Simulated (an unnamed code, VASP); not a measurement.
# Al2O3 in VASP and in the unnamed code

```xyz
10
Lattice="2.3803 1.3742 4.3319 -2.3803 1.3742 4.3319 0.0000 -2.7485 4.3319" Properties=species:S:1:pos:R:3 pbc="T T T"
Al    0.0000    0.0000    4.5765
Al    0.0000    0.0000    1.9213
Al    0.0000    0.0000    8.4191
Al    0.0000    0.0000   11.0743
O    -0.9203    1.3742    7.5808
O    -0.7300   -1.4841    7.5808
O     1.6503    0.1099    7.5808
O     0.9203   -1.3742    5.4148
O     0.7300    1.4841    5.4148
O    -1.6503   -0.1099    5.4148
```

Alike in both runs: task electric field gradients; functional revPBE; k mesh 8 × 8 × 8; occupations fermi-dirac, width 0.02 eV; no spin polarisation.

```csv
,VASP,unnamed code
version,VASP 6.6.1,unnamed code
potentials or method,"VASP PAW PBE potentials, release 64 (Al, O)","plane-wave PAW, scalar-relativistic"
plane-wave cutoff (eV),520,420
valence electrons in the cell,48,48
```

```tsv
	VASP	unnamed code	unnamed code less VASP
gap on the k mesh at the Fermi level (eV)	6.29	6.29	-0.001
pressure (GPa)	10.8	11.3	+0.55
traceless stress, the component that is largest in VASP (GPa)	-0.45	-0.47	-0.014
rms of the force components (eV/Å)	0.012	0.014	+0.0026
size of Vzz on the site where it differs most (V/Å²)	38.2	39.1	+0.92
```

VASP's potentials were made for PBE, not for revPBE. Atom by atom the forces differ by 0.003 eV/Å (rms over components). The functional is the same, so the differences come from potentials, cutoffs and numerics.

How long it took:

- unnamed code: 2.1 s of wall time on 4 threads of an Intel Xeon 6975P-C (Granite Rapids), started by `dft run input.yaml --threads 4 --pin off --max-ram 8192MiB --backend cpu --events-out ev --progress --plain --runs-dir out`.

Each time is that of a single run on a shared host, so it is rough. A time includes anything else that the run computed. The unnamed code was a development build. These times show the scale of the cost.
